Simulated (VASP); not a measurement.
Here is a VASP 6.6.1 calculation.

The input INCAR:

```
SYSTEM = Al48N48O
PREC = Accurate
ENCUT = 520
EDIFF = 1E-6
ISMEAR = -1
SIGMA = 0.05
LREAL = Auto
LASPH = .TRUE.
NELM = 120
ALGO = Normal
ISIF = 2
LWAVE = .FALSE.
LCHARG = .FALSE.
GGA = PS
NBANDS = 249
GGA_COMPAT = .FALSE.
```

Contents of KPOINTS:

```
regular mesh
0
G
  1 1 1
  0 0 0
```

The input POSCAR:

```
Al48N48O
1.0
    9.3414480000      0.0000000000      0.0000000000
    0.0000000000     10.7865750000      0.0000000000
    0.0000000000      0.0000000000      9.9670570000
Al N O
48 48 1
Direct
    0.1657760000      0.0831130000      0.2480960000
    0.1648330000      0.0818280000      0.7496260000
    0.0002090000      0.3343740000      0.2500230000
    0.0003660000      0.3338040000      0.7487130000
    0.5001060000      0.0828460000      0.2493520000
    0.5003440000      0.0821880000      0.7485370000
    0.3334690000      0.3322170000      0.2481300000
    0.3289780000      0.3273530000      0.7556220000
    0.1682340000      0.5844010000      0.2463550000
    0.1664360000      0.5831550000      0.7480510000
    0.0003730000      0.8333310000      0.2471610000
    0.0000840000      0.8315760000      0.7476620000
    0.8347070000      0.0839040000      0.2478780000
    0.8347920000      0.0817810000      0.7493060000
    0.6659250000      0.3337550000      0.2482910000
    0.6708400000      0.3278150000      0.7554380000
    0.5003970000      0.5874680000      0.2333900000
    0.4979570000      0.5776410000      0.7353240000
    0.3327530000      0.8338090000      0.2470590000
    0.3326580000      0.8354590000      0.7487810000
    0.8331720000      0.5843680000      0.2465780000
    0.8329060000      0.5824310000      0.7470750000
    0.6685640000      0.8354190000      0.2456450000
    0.6663330000      0.8332500000      0.7469710000
    0.0007610000      0.1692070000      0.4992290000
    0.0000770000      0.1671140000      0.9988630000
    0.3292210000      0.1596480000      0.4988990000
    0.3329680000      0.1644900000      0.0004220000
    0.1699180000      0.4170200000      0.4985680000
    0.1658420000      0.4166410000      0.0003520000
    0.0030400000      0.6658330000      0.4966890000
    0.0000000000      0.6660880000      0.9975760000
    0.6703650000      0.1621600000      0.4986340000
    0.6672310000      0.1649750000      0.0007510000
    0.4977800000      0.3803610000      0.5161040000
    0.4998000000      0.4159590000      0.9953310000
    0.3312670000      0.6738760000      0.5000950000
    0.3331870000      0.6670110000      0.9915220000
    0.1641080000      0.9176680000      0.4984780000
    0.1661700000      0.9162150000      0.9981290000
    0.8327290000      0.4172490000      0.4991920000
    0.8341840000      0.4167830000      0.0000340000
    0.6796140000      0.6789580000      0.4964760000
    0.6667000000      0.6667530000      0.9923630000
    0.5004350000      0.9166200000      0.4969940000
    0.5002670000      0.9165550000      0.9979260000
    0.8379170000      0.9199100000      0.4981090000
    0.8341470000      0.9161470000      0.9970540000
    0.0003520000      0.1682240000      0.1894540000
    0.9999920000      0.1670890000      0.6901370000
    0.3335440000      0.1652590000      0.1903100000
    0.3316030000      0.1629040000      0.6900340000
    0.1669140000      0.4169570000      0.1909980000
    0.1683470000      0.4158570000      0.6897710000
    0.0003680000      0.6666590000      0.1884000000
    0.9996430000      0.6651900000      0.6875130000
    0.6666720000      0.1663320000      0.1911320000
    0.6684900000      0.1635840000      0.6895660000
    0.4994910000      0.4179020000      0.1895720000
    0.4998030000      0.4003930000      0.7046690000
    0.3314100000      0.6686400000      0.1818020000
    0.3297590000      0.6709120000      0.6920870000
    0.1660800000      0.9171000000      0.1883220000
    0.1648460000      0.9167050000      0.6891600000
    0.8331970000      0.4171710000      0.1909200000
    0.8322860000      0.4153940000      0.6899840000
    0.6695430000      0.6695120000      0.1827800000
    0.6672900000      0.6667390000      0.6858290000
    0.5003640000      0.9168230000      0.1888510000
    0.5001750000      0.9162940000      0.6879180000
    0.8351560000      0.9179380000      0.1873710000
    0.8344370000      0.9159570000      0.6888340000
    0.1627200000      0.0824090000      0.4386280000
    0.1658620000      0.0828800000      0.9400460000
    0.0005690000      0.3355910000      0.4407730000
    0.9999920000      0.3335380000      0.9397330000
    0.5004450000      0.0836870000      0.4403350000
    0.5003990000      0.0833300000      0.9395420000
    0.3297990000      0.3241280000      0.4387600000
    0.3308030000      0.3310360000      0.9445970000
    0.1708540000      0.5840430000      0.4374700000
    0.1656540000      0.5821460000      0.9382890000
    0.0003240000      0.8323420000      0.4382480000
    0.0002180000      0.8322720000      0.9382550000
    0.8371850000      0.0848330000      0.4385200000
    0.8339680000      0.0830210000      0.9398040000
    0.6681380000      0.3297770000      0.4400140000
    0.6690640000      0.3313430000      0.9445450000
    0.5098420000      0.6285610000      0.4163380000
    0.5001910000      0.5820900000      0.9334940000
    0.3298260000      0.8395490000      0.4381940000
    0.3333750000      0.8352370000      0.9385870000
    0.8353120000      0.5836340000      0.4379120000
    0.8337980000      0.5825040000      0.9375990000
    0.6725380000      0.8426220000      0.4362940000
    0.6668830000      0.8341210000      0.9370930000
    0.4692190000      0.5392360000      0.5210330000
```

Potentials or basis: VASP PAW PBE potentials, release 64 (Al, N, O).

The run is started by

```sh
$ cat potpaw_PBE.64/Al/POTCAR potpaw_PBE.64/N/POTCAR potpaw_PBE.64/O/POTCAR > POTCAR
$ mpirun -np 1 vasp_gam > vasp.out
```

Question: Estimate the pressure.

Answer: 1.8 GPa.

Question: Estimate the largest force.

Answer: 0.144 eV/Å.

Question: Estimate the band gap on the k mesh.

Answer: 3.96 eV.

Forces on the atoms (eV/Å):
```
Al   0.000  0.033 -0.027
Al   0.003  0.032 -0.028
Al   0.000  0.032 -0.023
Al   0.001  0.023 -0.028
Al   0.002  0.031 -0.024
Al   0.001  0.034 -0.025
Al  -0.016  0.033 -0.027
Al   0.011  0.031 -0.028
Al  -0.009  0.036 -0.031
Al   0.004  0.039 -0.035
Al   0.000  0.033 -0.021
Al   0.001  0.030 -0.026
Al   0.003  0.031 -0.026
Al   0.000  0.031 -0.028
Al   0.016  0.034 -0.028
Al  -0.006  0.028 -0.026
Al   0.011  0.045 -0.042
Al  -0.001  0.040 -0.018
Al  -0.006  0.035 -0.032
Al  -0.006  0.033 -0.030
Al   0.001  0.041 -0.030
Al   0.003  0.035 -0.034
Al   0.007  0.027 -0.028
Al   0.008  0.040 -0.039
Al  -0.006 -0.032 -0.022
Al  -0.003 -0.036 -0.027
Al  -0.016 -0.037 -0.027
Al  -0.010 -0.038 -0.029
Al   0.000 -0.020 -0.027
Al  -0.005 -0.036 -0.023
Al  -0.004 -0.020 -0.029
Al  -0.004 -0.032 -0.023
Al   0.008 -0.041 -0.026
Al   0.006 -0.041 -0.029
Al  -0.005 -0.077 -0.031
Al  -0.001 -0.030 -0.032
Al  -0.011 -0.020 -0.009
Al  -0.012 -0.037 -0.023
Al  -0.011 -0.036 -0.032
Al   0.000 -0.035 -0.029
Al   0.003 -0.033 -0.032
Al   0.001 -0.034 -0.024
Al   0.006 -0.010 -0.023
Al   0.009 -0.033 -0.013
Al   0.009 -0.036 -0.029
Al  -0.004 -0.035 -0.029
Al   0.002 -0.025 -0.033
Al   0.001 -0.035 -0.030
N   -0.001 -0.044  0.024
N   -0.002 -0.047  0.029
N    0.001 -0.055  0.024
N    0.001 -0.052  0.031
N    0.002 -0.050  0.024
N   -0.005 -0.041  0.023
N   -0.002 -0.050  0.031
N   -0.005 -0.055  0.033
N   -0.003 -0.051  0.030
N   -0.003 -0.046  0.028
N    0.002 -0.043  0.026
N    0.001 -0.081  0.051
N    0.000 -0.050  0.029
N    0.004 -0.040  0.024
N   -0.002 -0.051  0.023
N    0.006 -0.047  0.030
N   -0.002 -0.051  0.029
N    0.000 -0.044  0.019
N    0.002 -0.041  0.007
N    0.000 -0.057  0.000
N    0.002 -0.051  0.035
N   -0.003 -0.050  0.028
N   -0.005 -0.048  0.025
N   -0.005 -0.048  0.032
N    0.025  0.051  0.026
N    0.004  0.052  0.029
N   -0.003  0.067  0.025
N    0.002  0.056  0.030
N    0.003  0.051  0.028
N    0.003  0.050  0.028
N    0.031  0.023  0.031
N    0.004  0.048  0.022
N    0.004  0.010  0.037
N    0.007  0.049  0.030
N    0.003  0.052  0.029
N   -0.001  0.045  0.028
N   -0.012  0.047  0.031
N   -0.003  0.054  0.029
N   -0.024  0.048  0.037
N   -0.003  0.051  0.022
N    0.084  0.109 -0.042
N    0.001  0.055  0.030
N    0.008  0.038  0.028
N    0.003  0.058  0.033
N   -0.005  0.042  0.010
N   -0.004  0.046  0.026
N   -0.011  0.060  0.031
N    0.000  0.049  0.026
O   -0.082 -0.020  0.078
```

Caveat: the k points lie up to 0.67 Å⁻¹ apart; the PAW data sets were made with another functional, which shifts forces and pressure a little.

Run time: the PBEsol single point behind this (97 atoms in its input) needed 9.6 min of wall time on one MPI rank of virtual AMD Turin. The host was shared with other jobs.
